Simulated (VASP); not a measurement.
NbSe2I:

```
Nb Se I
1.0
     4.32830    0.00000    0.00000
    -2.16415    3.74842    0.00000
     0.00000    0.00000    7.07817
Nb Se I
1 2 1
Direct
  0.00000 0.00000 0.38768
  0.00000 0.00000 0.76577
  0.33333 0.66667 0.23473
  0.66667 0.33333 0.99582
```

The cell was generated, and may not be a known phase.

- Program: VASP 6.6.1
- Task: relaxation of cell and atoms
- Functional: PBE
- Potentials or basis: VASP PAW PBE potentials, release 64 (Nb_sv, Se, I)
- Cutoff: 500 eV
- k mesh: 4 × 4 × 2
- Occupations: gaussian, width 0.15 eV
- Spin: no spin polarisation

At the start: pressure -0.2 GPa; volume 28.71 Å³/atom.

**Question.** How do energy, volume and symmetry change on relaxing?

**Answer.** Over 35 steps the energy falls by 768.1 meV/atom and the volume is 32.37 Å³/atom (+12.8 %); space group P3m1 (No. 156, to 0.1 Å) before and after.

The path:
```tsv
step	energy change (eV)	largest force (eV/Å)	pressure (GPa)	volume (Å³)
1	0.0000	4.0340	-0.25	114.84
2	-1.3451	2.7324	3.79	113.79
3	-1.3631	3.1312	5.02	113.60
4	-2.0185	2.5867	0.37	124.37
5	-2.1243	2.2827	-1.47	130.58
6	-2.3327	2.2998	-3.85	127.59
7	-2.3391	1.9613	-3.61	128.13
8	-2.5555	1.4217	-0.39	119.14
9	-2.5779	1.1540	1.42	115.44
10	-2.6571	0.6238	1.65	116.38
11	-2.7000	1.6676	2.24	117.74
12	-2.7380	1.4712	1.55	119.00
13	-2.8146	0.9253	-0.30	122.84
14	-2.8257	0.7722	-3.17	130.75
15	-2.8421	0.7162	-2.07	127.31
16	-2.8780	0.6898	-1.88	126.77
17	-2.9662	0.5690	-1.17	125.14
18	-3.0017	0.3853	0.98	121.86
19	-3.0173	0.3045	-0.04	123.24
20	-3.0183	0.2774	0.13	122.99
21	-3.0253	0.2831	0.33	123.16
22	-3.0353	0.4638	0.95	123.68
23	-3.0382	0.4390	0.87	123.95
24	-3.0458	0.3648	0.63	124.78
25	-3.0563	0.2535	0.18	126.43
26	-3.0590	0.2007	-0.63	129.79
27	-3.0609	0.2207	-0.32	128.45
28	-3.0631	0.1986	-0.25	128.36
29	-3.0675	0.1516	-0.02	128.11
30	-3.0655	0.2490	0.47	127.61
31	-3.0685	0.1863	0.15	127.93
32	-3.0699	0.1243	0.16	128.20
33	-3.0717	0.0864	0.18	128.98
34	-3.0721	0.0927	-0.16	129.75
35	-3.0723	0.0336	-0.05	129.49
```

Final structure:
```
Nb Se I
1.0
     4.56433    0.00000    0.00000
    -2.28216    3.95282    0.00000
     0.00000    0.00000    7.17737
Nb Se I
1 2 1
Direct
  0.00000 0.00000 0.31798
  0.00000 0.00000 0.64308
  0.33333 0.66667 0.33849
  0.66667 0.33333 0.08444
```

Caveat: the k points lie up to 0.44 Å⁻¹ apart in the final cell; this functional lacks dispersion, which binds layers or chains, so the pressure and a relaxed spacing across them are unreliable; the relaxation stopped at a loose force limit of 0.08 eV/Å, so its end isn't a converged minimum.

Run time: the PBE cell relaxation behind this (4 atoms in its input) took 12 min of wall time on one MPI rank of Intel Xeon 8481C. The command was `mpirun -np 1 vasp_std > vasp.out`. The host was shared with other jobs, which can slow a run.
